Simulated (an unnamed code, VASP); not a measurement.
## Two plane-wave programs on WC

```
W C
1.0
     2.88494    0.00000    0.00000
    -1.44247    2.49843    0.00000
     0.00000    0.00000    2.81162
W C
1 1
Direct
  0.00000 0.00000 0.00000
  0.66667 0.33333 0.50000
```

Alike in both runs: functional LDA; k mesh 16 × 16 × 12; occupations fermi-dirac, width 0.15 eV; no spin polarisation.

The unnamed code relaxed the structure, and its values are those at the end. VASP's run is a single point on that final structure, the one shown.

```csv
,VASP,unnamed code
version,VASP 6.6.1,unnamed code
potentials or method,"VASP PAW LDA potentials, release 64 (W_sv, C_h)","scalar-relativistic, plane waves, PAW"
plane-wave cutoff (eV),1300,420
valence electrons in the cell,18,18
```

The unnamed code gave:

| Property | Result |
| --- | --- |
| gap on the k mesh at the Fermi level (eV) | none |
| pressure (GPa) | 0.0 |

Task: What did VASP give for the same quantities?

Result: gap on the k mesh at the Fermi level (eV): none; pressure (GPa): 2.5.

The unnamed code warns that its potentials were made for another functional, while VASP's fit it. LDA's correlation is that of Perdew and Zunger in VASP and of Perdew and Wang (1992) in the unnamed code. A gap of «none» marks a metal or a gap that the smearing closes.

Spin-orbit coupling is off throughout.

Run times:

- unnamed code: 10 s of wall time on 4 threads of an Arm Neoverse V1, started by `dft run input.yaml --threads 4 --pin off --max-ram 10240MiB --backend cpu --events-out ev --progress --plain --runs-dir out`.

Each time is that of a single run on a shared host, so it is rough. The unnamed code's time covers its whole relaxation, of 5 steps. The unnamed code was a development build.
